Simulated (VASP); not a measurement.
# Mo4Rh11 (a cell with a defect) in VASP: single point with LDA

Aim: the single point of Mo4Rh11 (a cell with a defect) with LDA.

Everything below comes from runs of VASP 6.6.1. Logs are shortened: lines on timing, memory, paths and dates and some standing lists are left out, and cuts for length are marked.

### Step 1. The cell of the first run

The cell holds a defect, 15 atoms: a = 5.542 Å, b = 5.542 Å, c = 8.837 Å, α = 90.00°, β = 90.00°, γ = 60.00°.

### Step 2. Single point, LDA

INCAR

```
PREC = Accurate
ENCUT = 520
EDIFF = 1E-6
ISMEAR = 0
SIGMA = 0.1
LREAL = Auto
LASPH = T
NELM = 100
ALGO = Normal
ISIF = 2
LWAVE = F
LCHARG = F
GGA = CA
NBANDS = 124
```

KPOINTS

```
regular mesh
0
Gamma
  3 3 2
```

POSCAR

```
Mo4Rh11
1.0
    2.7709730000      4.7994610000      0.0000000000
   -2.7709730000      4.7994610000      0.0000000000
    0.0000000000      0.0000000000      8.8370480000
Mo Rh
4 11
Direct
    0.3595545341      0.3226122759      0.1233241010
    0.6731197556      0.7140216338      0.3769888995
    0.2862302971      0.3271877513      0.6253517012
    0.6776777457      0.6407434270      0.8790218181
    0.8327221074      0.8262095935      0.1174620756
    0.1582276914      0.6730923256      0.3761516289
    0.3414616680      0.8203735881      0.1255445257
    0.1988187664      0.1602009235      0.3664700022
    0.8295702734      0.3261370029      0.1331162850
    0.8400869064      0.8014661764      0.6358775012
    0.1799211400      0.6588345036      0.8768013934
    0.3272003040      0.8420634946      0.6261899901
    0.1740927764      0.1675687143      0.8848809014
    0.7014801445      0.2987840518      0.5011773162
    0.6741551656      0.1707319998      0.8692200156
```

Potentials or basis: VASP PAW LDA potentials, release 64 (Mo_sv, Rh_pv).

Started as:

```sh
cat potpaw_LDA.64/Mo_sv/POTCAR potpaw_LDA.64/Rh_pv/POTCAR > POTCAR
mpirun -np 1 vasp_std > vasp.out
```

OUTCAR:

```text
PREC = Accurate
   ENCUT = 520
   EDIFF = 1E-6
   ISMEAR = 0
   LREAL = Auto
   LASPH = T
   NELM = 100
   ISIF = 2
   GGA = CA

 ion  position               nearest neighbor table
   1  0.360  0.323  0.123-   9 2.62   8 2.65  13 2.67   5 2.69  15 2.71   7 2.71  11 2.71   6 2.80
                             7 2.83   5 2.86   9 2.93
   2  0.673  0.714  0.377-  14 2.48   8 2.56   6 2.58  10 2.60   5 2.64   7 2.75  12 2.77   9 2.86
                             6 2.97   8 3.00
   3  0.286  0.327  0.625-  14 2.48  10 2.56  12 2.58   8 2.60  13 2.64  11 2.75   6 2.77  15 2.86
                            12 2.97  10 3.00
   4  0.678  0.641  0.879-  15 2.62  10 2.65   5 2.67  13 2.69   9 2.71  11 2.71   7 2.71  12 2.80
                            11 2.83  13 2.86  15 2.93
   5  0.833  0.826  0.117-   2 2.64   4 2.67   1 2.69  11 2.70   7 2.74  15 2.75   9 2.77   6 2.77
                             9 2.78   7 2.80   1 2.86
   6  0.158  0.673  0.376-   2 2.58   7 2.73   8 2.74  12 2.74  10 2.76   3 2.77   5 2.77   1 2.80
                             8 2.82  14 2.89   2 2.97  14 3.30
   7  0.341  0.820  0.126-   8 2.69  11 2.69  13 2.70   1 2.71   4 2.71   9 2.72   6 2.73   5 2.74
                             2 2.75   5 2.80   9 2.82   1 2.83
   8  0.199  0.160  0.366-   2 2.56   3 2.60   1 2.65   7 2.69   9 2.72  14 2.74   6 2.74  12 2.76
                             6 2.82   2 3.00
   9  0.830  0.326  0.133-   1 2.62   4 2.71   8 2.72   7 2.72  13 2.75   5 2.77  15 2.77   5 2.78
                             7 2.82   2 2.86   1 2.93  14 3.35
  10  0.840  0.801  0.636-   3 2.56   2 2.60   4 2.65  11 2.69  15 2.72  14 2.74  12 2.74   6 2.76
                            12 2.82   3 3.00
  11  0.180  0.659  0.877-  10 2.69   7 2.69   5 2.70   4 2.71   1 2.71  15 2.72  12 2.73  13 2.74
                             3 2.75  13 2.80  15 2.82   4 2.83
  12  0.327  0.842  0.626-   3 2.58  11 2.73  10 2.74   6 2.74   8 2.76   2 2.77  13 2.77   4 2.80
                            10 2.82  14 2.89   3 2.97  14 3.30
  13  0.174  0.168  0.885-   3 2.64   1 2.67   4 2.69   7 2.70  11 2.74   9 2.75  15 2.77  12 2.77
                            15 2.78  11 2.80   4 2.86
  14  0.701  0.299  0.501-   3 2.48   2 2.48  10 2.74   8 2.74   6 2.89  12 2.89   6 3.30  12 3.30
                            15 3.35   9 3.35
  15  0.674  0.171  0.869-   4 2.62   1 2.71  10 2.72  11 2.72   5 2.75  13 2.77   9 2.77  13 2.78
                            11 2.82   3 2.86   4 2.93  14 3.35

  LATTYP: Found a hexagonal cell.
 ALAT       =     5.5419416505
 C/A-ratio  =     1.5945761535

  Lattice vectors:

 A1 = (   2.7709730000,  -4.7994610000,   0.0000000000)
 A2 = (   2.7709730000,   4.7994610000,   0.0000000000)
 A3 = (   0.0000000000,   0.0000000000,   8.8370480000)

Analysis of symmetry for initial positions (statically):
=====================================================================
 Subroutine PRICEL returns:
 Original cell was already a primitive cell.

 Routine SETGRP: Setting up the symmetry group for a
 hexagonal supercell.

 Subroutine GETGRP returns: Found  1 space group operations
 (whereof  1 operations were pure point group operations)
 out of a pool of 24 trial point group operations.

The static configuration has the point symmetry C_1 .

Analysis of symmetry for dynamics (positions and initial velocities):
=====================================================================
 Subroutine PRICEL returns:
 Original cell was already a primitive cell.

 Routine SETGRP: Setting up the symmetry group for a
 hexagonal supercell.

 Subroutine GETGRP returns: Found  1 space group operations
 (whereof  1 operations were pure point group operations)
 out of a pool of 24 trial point group operations.

The dynamic configuration has the point symmetry C_1 .

 Subroutine INISYM returns: Found  1 space group operations
 (whereof  1 operations are pure point group operations),
 and found     1 'primitive' translations

----------------------------------------------------------------------------------------

                                     Primitive cell

  volume of cell :     235.0509

  direct lattice vectors                    reciprocal lattice vectors
     2.770973000  4.799461000  0.000000000     0.180442032  0.104178365  0.000000000
    -2.770973000  4.799461000  0.000000000    -0.180442032  0.104178365  0.000000000
     0.000000000  0.000000000  8.837048000     0.000000000  0.000000000  0.113159960
[... 59 lines left out ...]

 Subroutine IBZKPT returns following result:
 ===========================================

 Found     10 irreducible k-points:

 Following reciprocal coordinates:
            Coordinates               Weight
  0.000000  0.000000  0.000000      1.000000
  0.333333 -0.000000  0.000000      2.000000
  0.333333  0.333333  0.000000      2.000000
 -0.000000  0.333333  0.000000      2.000000
 -0.333333  0.333333  0.000000      2.000000
  0.000000  0.000000  0.500000      1.000000
  0.333333 -0.000000  0.500000      2.000000
  0.333333  0.333333  0.500000      2.000000
 -0.000000  0.333333  0.500000      2.000000
 -0.333333  0.333333  0.500000      2.000000
   k-points           NKPTS =     10   k-points in BZ     NKDIM =     10   number of bands    NBANDS=    124
   number of dos      NEDOS =    301   number of ions     NIONS =     15
   total plane-waves  NPLWV = 123480
   dimension x,y,z NGX =    42 NGY =   42 NGZ =   70
   dimension x,y,z NGXF=    84 NGYF=   84 NGZF=  140
   ions per type =               4  11
   NGX,Y,Z   is equivalent  to a cutoff of  12.60, 12.60, 13.17 a.u.
   NGXF,Y,Z  is equivalent  to a cutoff of  25.20, 25.20, 26.34 a.u.
 SYSTEM =  unknown system
   PREC   = accura    normal or accurate (medium, high low for compatibility)
   ISTART =      0    job   : 0-new  1-cont  2-samecut
   ICHARG =      2    charge: 1-file 2-atom 10-const
   ISPIN  =      1    spin polarized calculation?
   LNONCOLLINEAR =      F non collinear calculations
   LSORBIT =      F    spin-orbit coupling
   LASPH  =      T    aspherical Exc in radial PAW
   ENCUT  =  520.0 eV  38.22 Ry    6.18 a.u.  10.30 10.30 16.43*2*pi/ulx,y,z
   NELM   =    100;   NELMIN=  2; NELMDL= -5     # of ELM steps
   EDIFF  = 0.1E-05   stopping-criterion for ELM
   LREAL  =      T    real-space projection
   EDIFFG = 0.1E-04   stopping-criterion for IOM
   NSW    =      0    number of steps for IOM
   IBRION =     -1    ionic relax: 0-MD 1-quasi-New 2-CG
   NFREE  =      0    steps in history (QN), initial steepest desc. (CG)
   ISIF   =      2    stress and relaxation
   ISYM   =      2    0-nonsym 1-usesym 2-fastsym
   POTIM  = 0.5000    time-step for ionic-motion
   TEBEG  =    0.0;   TEEND  =   0.0 temperature during run
   PSTRESS=    0.0 pullay stress
   NELECT =     221.0000    total number of electrons
   NUPDOWN=      -1.0000    fix difference up-down
   EMIN   =  10.00;   EMAX   =-10.00  energy-range for DOS
   EFERMI =   0.00;   METHOD = LEGACY
   ISMEAR =     0;   SIGMA  =   0.10  broadening in eV -4-tet -1-fermi 0-gaus
   EFERMI_NEDOS =   21; number of points for ismear=-14 and -15
   IALGO  =     38    algorithm
   IMIX   =      4    mixing-type and parameters
     AMIX     =   0.40;   BMIX     =  1.00
     AMIX_MAG =   1.60;   BMIX_MAG =  1.00
  volume/ion in A,a.u.               =      15.67       105.75
  Fermi-wavevector in a.u.,A,eV,Ry     =   1.603805  3.030752 34.996782  2.572191
  Thomas-Fermi vector in A             =   2.700410
   LORBIT       =      0    0 simple, 1 ext, 2 COOP (PROOUT), +10 PAW based schemes
   GGA     = CA    functional components
   LHFCALC =     F    Hartree Fock is set to
   AEXX    =    0.0000 exact exchange contribution
   IVDW    =     0    specifies the selected vdW correction
   LEPSILON=     F    determine dielectric tensor
   LRPA    =     F    only Hartree local field effects (RPA)
 non-spin polarized calculation
 Gauss-broadening in eV      SIGMA  =   0.10
  energy-cutoff  :      520.00
  volume of cell :      235.05
 maximum number of plane-waves:      6375
 NGX is ok and might be reduce to    42
   NGX = 21   NGY = 21   NGZ = 33

 number of electron     221.0000004 magnetization

 Free energy of the ion-electron system (eV)
  ---------------------------------------------------
  ext. energy  EPLUGINS =         0.00000000
  ---------------------------------------------------
  free energy    TOTEN  =      -142.89156781 eV

  energy without entropy =     -142.82450657  energy(sigma->0) =     -142.85803719

 E-fermi :  10.3837     XC(G=0): -13.4831

 val. band max:       10.3605451187   @ k =   0.3333   0.3333   0.5000
 cond. band min:      10.3870549771   @ k =  -0.3333   0.3333   0.0000
 fundamental gap:      0.0265098584
 Fermi energy:        10.3837298624

 k-point     1 :       0.0000    0.0000    0.0000
  band No.  band energies     occupation
      1     -50.8529      2.00000
      2     -50.8514      2.00000
      3     -50.7409      2.00000
      4     -50.7397      2.00000
      5     -36.2033      2.00000
      6     -36.1754      2.00000
[... 1239 lines left out ...]
    121      11.4209      0.00000
    122      11.4327      0.00000
 [bands above 122 left out]

------------------------ aborting loop because EDIFF is reached ----------------------------------------

  FORCE on cell =-STRESS in cart. coord.  units (eV):
  Direction    XX          YY          ZZ          XY          YZ          ZX
  --------------------------------------------------------------------------------------
  -------------------------------------------------------------------------------------
  Total      -29.5276909    -28.5533105    -32.8137853      0.0008008     -1.4377830     -0.0018878
  in kB     -201.2695601   -194.6278921   -223.6685608      0.0054585     -9.8003584     -0.0128679
  external PRESSURE =    -206.5220043 kB  Pullay stress =       0.0000000 kB

 VOLUME and BASIS-vectors are now :
 -----------------------------------------------------------------------------
  energy-cutoff  :      520.00
  volume of cell :      235.05
      direct lattice vectors                 reciprocal lattice vectors
     2.770973000  4.799461000  0.000000000     0.180442032  0.104178365  0.000000000
    -2.770973000  4.799461000  0.000000000    -0.180442032  0.104178365  0.000000000
     0.000000000  0.000000000  8.837048000     0.000000000  0.000000000  0.113159960

 POSITION                                       TOTAL-FORCE (eV/Angst)
 -----------------------------------------------------------------------------------
      0.10237      3.27403      1.08982        -0.006562      0.008667      0.014730
     -0.11334      6.65753      3.33147        -0.002690      0.007475     -0.055660
     -0.11349      2.94408      5.52626        -0.002980     -0.007291      0.055880
      0.10234      6.32771      7.76796        -0.006248     -0.009053     -0.015527
      0.01805      7.96198      1.03802         0.003292      0.008245      0.008354
     -1.42668      3.98989      3.32407         0.014873      0.030286     -0.014309
     -1.32705      5.57618      1.10944        -0.011697     -0.010290      0.013790
      0.10701      1.72310      3.23851        -0.029705     -0.001749     -0.029787
      1.39500      5.54677      1.17636        -0.001250     -0.000737      0.035731
      0.10702      7.87857      5.61928        -0.029586      0.000063      0.031176
     -1.32706      4.02557      7.74834        -0.012172      0.011120     -0.012128
     -1.42667      5.61184      5.53367         0.013758     -0.031067      0.014005
      0.01808      1.63979      7.81973         0.003459     -0.007227     -0.010272
      1.11586      4.80073      4.42893         0.068120      0.000719     -0.000214
      1.39497      4.05500      7.68134        -0.000612      0.000839     -0.035769
 -----------------------------------------------------------------------------------
    total drift:                                0.003563      0.000111     -0.003249

  FREE ENERGIE OF THE ION-ELECTRON SYSTEM (eV)
  ---------------------------------------------------
  free  energy   TOTEN  =      -142.8915678124 eV

  energy  without entropy=     -142.8245065662  energy(sigma->0) =     -142.85803719
```

Run time: 16 min. Hardware: 1 thread of Intel Xeon Platinum 8259CL at 2.50GHz (Skylake/Cascade Lake), shared host; peak memory 0.39 GiB.

Results:

| Property | Result |
| --- | --- |
| Free energy | -142.8916 eV |
| Pressure | -20.7 GPa |
| Largest force | 0.068 eV/Å |
| Band gap on the k mesh | zero (an odd number of electrons rules out a gap without spin polarisation) |

Forces in eV/Å, atoms in the order of the input:
```
Mo  -0.007  0.009  0.015
Mo  -0.003  0.007 -0.056
Mo  -0.003 -0.007  0.056
Mo  -0.006 -0.009 -0.016
Rh   0.003  0.008  0.008
Rh   0.015  0.030 -0.014
Rh  -0.012 -0.010  0.014
Rh  -0.030 -0.002 -0.030
Rh  -0.001 -0.001  0.036
Rh  -0.030  0.000  0.031
Rh  -0.012  0.011 -0.012
Rh   0.014 -0.031  0.014
Rh   0.003 -0.007 -0.010
Rh   0.068  0.001  0.000
Rh  -0.001  0.001 -0.036
```

Stress tensor (GPa, compression positive):
```
-20.13   0.00   0.00
  0.00 -19.46  -0.98
  0.00  -0.98 -22.37
```

Levels at points of the mesh, in eV from the Fermi level:
```tsv
k point	band 108	band 109	band 110	band 111	band 112	band 113	band 114	band 115
(0.00, 0.00, 0.00)	0.27	0.40	0.51	0.64	0.79	0.80	0.89	0.93
(0.00, 0.00, 0.50)	0.31	0.35	0.52	0.55	0.83	0.87	0.92	1.09
```

Caveat: the k points lie up to 0.44 Å⁻¹ apart, too coarse for converged energies and pressures of a metal.

The gap in the log of VASP goes by the Fermi energy; the results here count the filled bands.